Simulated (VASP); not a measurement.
# PbC2 (I4/mmm) in VASP: single point with PBE

Aim: the single point of PbC2 with PBE.

Everything below comes from runs of VASP 6.6.1. Logs are shortened: lines on timing, memory, paths and dates and some standing lists are left out, and cuts for length are marked.

## 1. The cell of the first run

The structure is tetragonal, space group I4/mmm (No. 139). Conventional cell: a = 4.132 Å, b = 4.132 Å, c = 6.753 Å, α = 90.00°, β = 90.00°, γ = 90.00°. Within 3.6 Å of Pb (site symmetry 4/mmm) lie 10 C at 2.74 to 2.99 Å. Within 1.7 Å of C (site symmetry 4mm) lie 1 C at 1.27 Å.

## 2. Single point, PBE

The input, INCAR:

```
PREC = Accurate
ENCUT = 910
EDIFF = 1E-6
ISMEAR = 0
SIGMA = 0.02
LREAL = F
LASPH = T
NELM = 120
ALGO = Normal
ISIF = 2
LWAVE = F
LCHARG = F
GGA = PE
NBANDS = 18
GGA_COMPAT = F
```

The input, KPOINTS:

```
Automatic mesh
0
Gamma
  10 10 10
```

The input, POSCAR:

```
PbC2
1.0
   -2.0662060739      2.0662060739      3.3764091212
    2.0662060739     -2.0662060739      3.3764091212
    2.0662060739      2.0662060739     -3.3764091212
Pb C
1 2
Direct
    0.0000000000      0.0000000000      0.0000000000
    0.5939121933      0.5939121933      0.0000000000
    0.4060878067      0.4060878067      0.0000000000
```

Potentials or basis: VASP PAW PBE potentials, release 64 (Pb_d, C_h).

The run is started by

```
> cat potpaw_PBE.64/Pb_d/POTCAR potpaw_PBE.64/C_h/POTCAR > POTCAR
> mpirun -np 1 vasp_std > vasp.out
```

OUTCAR:

```text
PREC = Accurate
   ENCUT = 910
   EDIFF = 1E-6
   ISMEAR = 0
   LREAL = F
   LASPH = T
   NELM = 120
   ISIF = 2
   GGA = PE

 ion  position               nearest neighbor table
   1  0.000  0.000  0.000-   2 2.74   3 2.74
   2  0.594  0.594  0.000-   3 1.27   1 2.74
   3  0.406  0.406  0.000-   2 1.27   1 2.74

  LATTYP: Found a body centered tetragonal cell.
 ALAT       =     4.1324121478
 C/A-ratio  =     1.6341105390

  Lattice vectors:

 A1 = (  -2.0662060739,   2.0662060739,   3.3764091212)
 A2 = (   2.0662060739,  -2.0662060739,   3.3764091212)
 A3 = (   2.0662060739,   2.0662060739,  -3.3764091212)

Analysis of symmetry for initial positions (statically):
=====================================================================
 Subroutine PRICEL returns:
 Original cell was already a primitive cell.

 Routine SETGRP: Setting up the symmetry group for a
 body centered tetragonal supercell.

 Subroutine GETGRP returns: Found 16 space group operations
 (whereof 16 operations were pure point group operations)
 out of a pool of 16 trial point group operations.

The static configuration has the point symmetry D_4h.

Analysis of symmetry for dynamics (positions and initial velocities):
=====================================================================
 Subroutine PRICEL returns:
 Original cell was already a primitive cell.

 Routine SETGRP: Setting up the symmetry group for a
 body centered tetragonal supercell.

 Subroutine GETGRP returns: Found 16 space group operations
 (whereof 16 operations were pure point group operations)
 out of a pool of 16 trial point group operations.

The dynamic configuration has the point symmetry D_4h.

 Subroutine INISYM returns: Found 16 space group operations
 (whereof 16 operations are pure point group operations),
 and found     1 'primitive' translations

----------------------------------------------------------------------------------------

                                     Primitive cell

  volume of cell :      57.6584

  direct lattice vectors                    reciprocal lattice vectors
    -2.066206074  2.066206074  3.376409121     0.000000000  0.241989415  0.148086320
     2.066206074 -2.066206074  3.376409121     0.241989415  0.000000000  0.148086320
     2.066206074  2.066206074 -3.376409121     0.241989415  0.241989415  0.000000000

  length of vectors
     4.465260758  4.465260758  4.465260758     0.283704838  0.283704838  0.342224713

  position of ions in fractional coordinates (direct lattice)
     0.000000000  0.000000000  0.000000000
     0.593912193  0.593912193  0.000000000
     0.406087807  0.406087807  0.000000000

  ion indices of the primitive-cell ions
   primitive index   ion index
                 1           1
                 2           2
                 3           3

----------------------------------------------------------------------------------------

 KPOINTS: Automatic mesh

Automatic generation of k-mesh.
 Grid dimensions read from file:
 generate k-points for:   10   10   10

 Generating k-lattice:

  Cartesian coordinates                     Fractional coordinates (reciprocal lattice)
     0.000000000  0.024198942  0.014808632     0.100000000  0.000000000  0.000000000
     0.024198942  0.000000000  0.014808632     0.000000000  0.100000000  0.000000000
     0.024198942  0.024198942  0.000000000     0.000000000  0.000000000  0.100000000

  Length of vectors
     0.028370484  0.028370484  0.034222471

  Shift w.r.t. Gamma in fractional coordinates (k-lattice)
     0.000000000  0.000000000  0.000000000

 Subroutine IBZKPT returns following result:
 ===========================================

 Found    102 irreducible k-points:

 Following reciprocal coordinates:
            Coordinates               Weight
  0.000000  0.000000  0.000000      1.000000
  0.100000 -0.000000  0.000000      8.000000
  0.200000 -0.000000  0.000000      8.000000
  0.300000 -0.000000  0.000000      8.000000
  0.400000 -0.000000  0.000000      8.000000
  0.500000 -0.000000  0.000000      4.000000
[... 16 lines left out ...]
  0.300000  0.300000  0.000000      8.000000
  0.400000  0.300000  0.000000     16.000000
 [... further k-points ...]
   k-points           NKPTS =    102   k-points in BZ     NKDIM =    102   number of bands    NBANDS=     18
   number of dos      NEDOS =    301   number of ions     NIONS =      3
   total plane-waves  NPLWV = 110592
   dimension x,y,z NGX =    48 NGY =   48 NGZ =   48
   dimension x,y,z NGXF=    96 NGYF=   96 NGZF=   96
   ions per type =               1   2
   NGX,Y,Z   is equivalent  to a cutoff of  17.87, 17.87, 17.87 a.u.
   NGXF,Y,Z  is equivalent  to a cutoff of  35.74, 35.74, 35.74 a.u.
 SYSTEM =  unknown system
   PREC   = accura    normal or accurate (medium, high low for compatibility)
   ISTART =      0    job   : 0-new  1-cont  2-samecut
   ICHARG =      2    charge: 1-file 2-atom 10-const
   ISPIN  =      1    spin polarized calculation?
   LNONCOLLINEAR =      F non collinear calculations
   LSORBIT =      F    spin-orbit coupling
   LASPH  =      T    aspherical Exc in radial PAW
   ENCUT  =  910.0 eV  66.88 Ry    8.18 a.u.  10.98 10.98 10.98*2*pi/ulx,y,z
   NELM   =    120;   NELMIN=  2; NELMDL= -5     # of ELM steps
   EDIFF  = 0.1E-05   stopping-criterion for ELM
   LREAL  =      F    real-space projection
   EDIFFG = 0.1E-04   stopping-criterion for IOM
   NSW    =      0    number of steps for IOM
   IBRION =     -1    ionic relax: 0-MD 1-quasi-New 2-CG
   NFREE  =      0    steps in history (QN), initial steepest desc. (CG)
   ISIF   =      2    stress and relaxation
   ISYM   =      2    0-nonsym 1-usesym 2-fastsym
   POTIM  = 0.5000    time-step for ionic-motion
   TEBEG  =    0.0;   TEEND  =   0.0 temperature during run
   PSTRESS=    0.0 pullay stress
   NELECT =      22.0000    total number of electrons
   NUPDOWN=      -1.0000    fix difference up-down
   EMIN   =  10.00;   EMAX   =-10.00  energy-range for DOS
   EFERMI =   0.00;   METHOD = LEGACY
   ISMEAR =     0;   SIGMA  =   0.02  broadening in eV -4-tet -1-fermi 0-gaus
   EFERMI_NEDOS =   21; number of points for ismear=-14 and -15
   IALGO  =     38    algorithm
   IMIX   =      4    mixing-type and parameters
     AMIX     =   0.40;   BMIX     =  1.00
     AMIX_MAG =   1.60;   BMIX_MAG =  1.00
  volume/ion in A,a.u.               =      19.22       129.70
  Fermi-wavevector in a.u.,A,eV,Ry     =   1.187394  2.243850 19.182924  1.409905
  Thomas-Fermi vector in A             =   2.323547
   LORBIT       =      0    0 simple, 1 ext, 2 COOP (PROOUT), +10 PAW based schemes
   GGA     = PE    functional components
   LHFCALC =     F    Hartree Fock is set to
   AEXX    =    0.0000 exact exchange contribution
   IVDW    =     0    specifies the selected vdW correction
   LEPSILON=     F    determine dielectric tensor
   LRPA    =     F    only Hartree local field effects (RPA)
 non-spin polarized calculation
 Gauss-broadening in eV      SIGMA  =   0.02
  energy-cutoff  :      910.00
  volume of cell :       57.66
 maximum number of plane-waves:      3652
 NGX is ok and might be reduce to    48
   NGX = 21   NGY = 21   NGZ = 21

 number of electron      22.0000000 magnetization

 Free energy of the ion-electron system (eV)
  ---------------------------------------------------
  ext. energy  EPLUGINS =         0.00000000
  ---------------------------------------------------
  free energy    TOTEN  =       -18.40130905 eV

  energy without entropy =      -18.40130905  energy(sigma->0) =      -18.40130905

 E-fermi :   4.0309     XC(G=0):  -9.4438

 val. band max:        3.9054222780   @ k =  -0.1000   0.1000   0.1000
 cond. band min:       5.7452066845   @ k =   0.5000  -0.0000   0.0000
 fundamental gap:      1.8397844065
 Fermi energy:         4.0308666860

 k-point     1 :       0.0000    0.0000    0.0000
  band No.  band energies     occupation
      1     -12.4594      2.00000
      2     -12.4012      2.00000
      3     -12.3487      2.00000
      4     -12.3487      2.00000
      5     -12.3348      2.00000
      6      -9.9853      2.00000
[... 10 lines left out ...]
     17      12.0919      0.00000
     18      13.1421      0.00000

 k-point     2 :       0.1000   -0.0000    0.0000
  band No.  band energies     occupation
      1     -12.4563      2.00000
      2     -12.4036      2.00000
      3     -12.3492      2.00000
      4     -12.3470      2.00000
      5     -12.3330      2.00000
      6      -9.9457      2.00000
[... 10 lines left out ...]
     17      12.2105      0.00000
     18      13.6659      0.00000

 k-point     3 :       0.2000   -0.0000    0.0000
  band No.  band energies     occupation
      1     -12.4488      2.00000
      2     -12.4100      2.00000
      3     -12.3512      2.00000
      4     -12.3425      2.00000
      5     -12.3272      2.00000
      6      -9.8375      2.00000
[... 10 lines left out ...]
     17      12.5160      0.00000
     18      14.7297      0.00000

 k-point     4 :       0.3000   -0.0000    0.0000
  band No.  band energies     occupation
      1     -12.4405      2.00000
      2     -12.4182      2.00000
      3     -12.3547      2.00000
      4     -12.3365      2.00000
      5     -12.3183      2.00000
      6      -9.6942      2.00000
[... 10 lines left out ...]
     17      12.9392      0.00000
     18      15.3810      0.00000

 k-point     5 :       0.4000   -0.0000    0.0000
  band No.  band energies     occupation
      1     -12.4346      2.00000
      2     -12.4249      2.00000
      3     -12.3578      2.00000
      4     -12.3316      2.00000
      5     -12.3101      2.00000
      6      -9.5693      2.00000
[... 10 lines left out ...]
     17      13.0408      0.00000
     18      15.5383      0.00000

 k-point     6 :       0.5000   -0.0000    0.0000
  band No.  band energies     occupation
      1     -12.4325      2.00000
      2     -12.4275      2.00000
      3     -12.3591      2.00000
      4     -12.3297      2.00000
      5     -12.3068      2.00000
      6      -9.5191      2.00000
[... 10 lines left out ...]
     17      12.7944      0.00000
     18      16.1315      0.00000

 k-point     7 :       0.1000    0.1000    0.0000
  band No.  band energies     occupation
      1     -12.4535      2.00000
      2     -12.4067      2.00000
      3     -12.3478      2.00000
      4     -12.3457      2.00000
      5     -12.3332      2.00000
      6      -9.8852      2.00000
[... 10 lines left out ...]
     17      12.2117      0.00000
     18      14.4715      0.00000

 k-point     8 :       0.2000    0.1000    0.0000
  band No.  band energies     occupation
      1     -12.4458      2.00000
      2     -12.4155      2.00000
      3     -12.3495      2.00000
      4     -12.3418      2.00000
      5     -12.3280      2.00000
      6      -9.7637      2.00000
[... 10 lines left out ...]
     17      12.5763      0.00000
     18      15.4412      0.00000
[... 229 lines left out ...]
     17      14.0639      0.00000
     18      16.0282      0.00000

 k-point    20 :      -0.4000    0.2000    0.0000
  band No.  band energies     occupation
      1     -12.4637      2.00000
      2     -12.4169      2.00000
      3     -12.3584      2.00000
      4     -12.3357      2.00000
      5     -12.3066      2.00000
      6      -9.4948      2.00000
[... 10 lines left out ...]
     17      14.4939      0.00000
     18      15.9384      0.00000

 k-point    21 :      -0.3000    0.2000    0.0000
  band No.  band energies     occupation
      1     -12.4495      2.00000
      2     -12.4240      2.00000
      3     -12.3585      2.00000
      4     -12.3381      2.00000
      5     -12.3108      2.00000
      6      -9.6283      2.00000
[... 10 lines left out ...]
     17      14.7735      0.00000
     18      15.5894      0.00000

 k-point    22 :      -0.2000    0.2000    0.0000
  band No.  band energies     occupation
      1     -12.4345      2.00000
      2     -12.4314      2.00000
      3     -12.3563      2.00000
      4     -12.3413      2.00000
      5     -12.3168      2.00000
      6      -9.7570      2.00000
[... 10 lines left out ...]
     17      14.5969      0.00000
     18      14.6072      0.00000

 k-point    23 :       0.3000    0.3000    0.0000
  band No.  band energies     occupation
      1     -12.4758      2.00000
      2     -12.4140      2.00000
      3     -12.3493      2.00000
      4     -12.3367      2.00000
      5     -12.3166      2.00000
      6      -9.3833      2.00000
[... 10 lines left out ...]
     17      14.8367      0.00000
     18      14.8550      0.00000

 k-point    24 :       0.4000    0.3000    0.0000
  band No.  band energies     occupation
      1     -12.4975      2.00000
      2     -12.4043      2.00000
      3     -12.3555      2.00000
      4     -12.3330      2.00000
      5     -12.3099      2.00000
      6      -9.3096      2.00000
[... 10 lines left out ...]
     17      14.9992      0.00000
     18      15.7725      0.00000

 [... further k-points ...]
[... 5 lines left out ...]
  --------------------------------------------------------------------------------------
  -------------------------------------------------------------------------------------
  Total       -0.0280496     -0.0280496     -0.0326348      0.0000000      0.0000000      0.0000000
  in kB       -0.7794258     -0.7794258     -0.9068367      0.0000000      0.0000000      0.0000000
  external PRESSURE =      -0.8218961 kB  Pullay stress =       0.0000000 kB

 VOLUME and BASIS-vectors are now :
 -----------------------------------------------------------------------------
  energy-cutoff  :      910.00
  volume of cell :       57.66
      direct lattice vectors                 reciprocal lattice vectors
    -2.066206074  2.066206074  3.376409121     0.000000000  0.241989415  0.148086320
     2.066206074 -2.066206074  3.376409121     0.241989415  0.000000000  0.148086320
     2.066206074  2.066206074 -3.376409121     0.241989415  0.241989415  0.000000000

 POSITION                                       TOTAL-FORCE (eV/Angst)
 -----------------------------------------------------------------------------------
      0.00000      0.00000      0.00000        -0.000000     -0.000000      0.000000
      0.00000      0.00000      4.01058        -0.000000     -0.000000     -0.011925
      0.00000      0.00000      2.74224         0.000000      0.000000      0.011925
 -----------------------------------------------------------------------------------
    total drift:                               -0.000000      0.000000      0.000000

  FREE ENERGIE OF THE ION-ELECTRON SYSTEM (eV)
  ---------------------------------------------------
  free  energy   TOTEN  =       -18.4013090480 eV

  energy  without entropy=      -18.4013090480  energy(sigma->0) =      -18.40130905
```

Run time: 2.5 min. Hardware: 1 thread of Intel Xeon 6975P-C (Granite Rapids), shared host; peak memory 0.47 GiB.

What came out:

```
Free energy            : -18.4013 eV
Pressure               : -0.1 GPa
Largest force          : 0.012 eV/Å
Band gap on the k mesh : 1.84 eV (least direct gap 2.62 eV)
```

Forces on the atoms (eV/Å):
```
Pb   0.000  0.000  0.000
C    0.000  0.000 -0.012
C    0.000  0.000  0.012
```

Caveat: the cutoff is under 1.25 times the usual one of these potentials, so pressure, stress and relaxed cells hold a basis-set (Pulay) error; spin-orbit coupling is left out, which moves the levels of the heavy elements. A k mesh can miss the band edges.
